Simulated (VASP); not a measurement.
Here is a VASP 6.6.1 calculation.

The input POSCAR:

```
TiAl14N16
1.0
    6.2595139100      0.0000000600      0.0000000000
   -3.1297570100      5.4208980300      0.0000000000
    0.0000000000      0.0000000000     10.0348065900
Ti N Al
1 16 14
Direct
    0.1676455700      0.3311373400      0.4773792600
    0.3349093200      0.1638711100      0.4737322000
    0.1536216300      0.3451585500      0.2044873900
    0.3308032700      0.1679717300      0.9370471900
    0.1621918200      0.3365800400      0.6883611800
    0.3425219000      0.6803000900      0.4426641000
    0.1533943400      0.8144000800      0.1844666600
    0.3340056800      0.6648351100      0.9419989800
    0.1633468900      0.8283902800      0.6938099700
    0.8184832500      0.1562594200      0.4426618700
    0.6843750900      0.3453811000      0.1844689900
    0.8339408400      0.1647708900      0.9420003700
    0.6703873700      0.3354275300      0.6938110900
    0.8337686600      0.6650084900      0.4424723500
    0.6642994400      0.8344798500      0.1923224300
    0.8301974500      0.6685761900      0.9393054500
    0.6660767100      0.8327035200      0.6915612800
    0.3308059400      0.1679690400      0.7436814800
    0.1676702400      0.3311065000      1.0147075700
    0.3260383300      0.6730127300      0.2400418200
    0.1622424500      0.8303177800      0.4992193600
    0.3304741900      0.6642939900      0.7514687300
    0.1658056100      0.8358859400      1.0043394300
    0.8257665100      0.1727406300      0.2400415200
    0.6684615100      0.3365350400      0.4992194900
    0.8344809700      0.1683009700      0.7514714100
    0.6628892500      0.3329701500      1.0043406900
    0.8358898700      0.6628882300      0.2396324800
    0.6691629200      0.8296180800      0.4997467300
    0.8327825600      0.6659936000      0.7519161100
    0.6657177900      0.8330595300      0.9998433900
```

The input INCAR.step1:

```
PREC = Accurate
ENCUT = 520
EDIFF = 1E-5
ISMEAR = -1
SIGMA = 0.01
LREAL = Auto
LASPH = True
NELM = 120
ALGO = Normal
ISIF = 2
LWAVE = True
GGA = PE
NELECT = 136.0
NBANDS = 88
GGA_COMPAT = False
```

INCAR.step2

```
PREC = Accurate
ENCUT = 520
EDIFF = 1E-6
ISMEAR = -1
SIGMA = 0.01
LREAL = Auto
LASPH = True
NELM = 120
ALGO = Normal
ISIF = 2
LWAVE = False
LCHARG = True
GGA = PE
LHFCALC = True
AEXX = 0.25
PRECFOCK = Fast
LELF = True
LVHAR = True
ISTART = 1
NELECT = 136.0
NBANDS = 88
GGA_COMPAT = False
```

The input KPOINTS:

```
regular mesh
0
Gamma
  1 1 1
```

Potentials or basis: VASP PAW PBE potentials, release 64 (Ti_sv, N, Al).

Command:

```bash
$ cat potpaw_PBE.64/Ti_sv/POTCAR potpaw_PBE.64/N/POTCAR potpaw_PBE.64/Al/POTCAR > POTCAR
$ cp INCAR.step1 INCAR
$ mpirun -np 1 vasp_gam > vasp.out
$ cp INCAR.step2 INCAR
$ mpirun -np 1 vasp_gam > vasp.out
```

(1) Predict the largest force.

## Answers

(1) 0.368 eV/Å.

Caveat: the k points lie up to 1.16 Å⁻¹ apart, too coarse for converged energies, forces and pressures; the cell carries a net charge on a neutralising background, which shifts energy and pressure; the PAW data sets were made with another functional, which shifts forces and pressure a little.

Run time: the PBE0 single point behind this (31 atoms in its input) took 3.2 min on one MPI rank of Intel Xeon (Emerald Rapids). The host was shared with other jobs, which can slow a run.
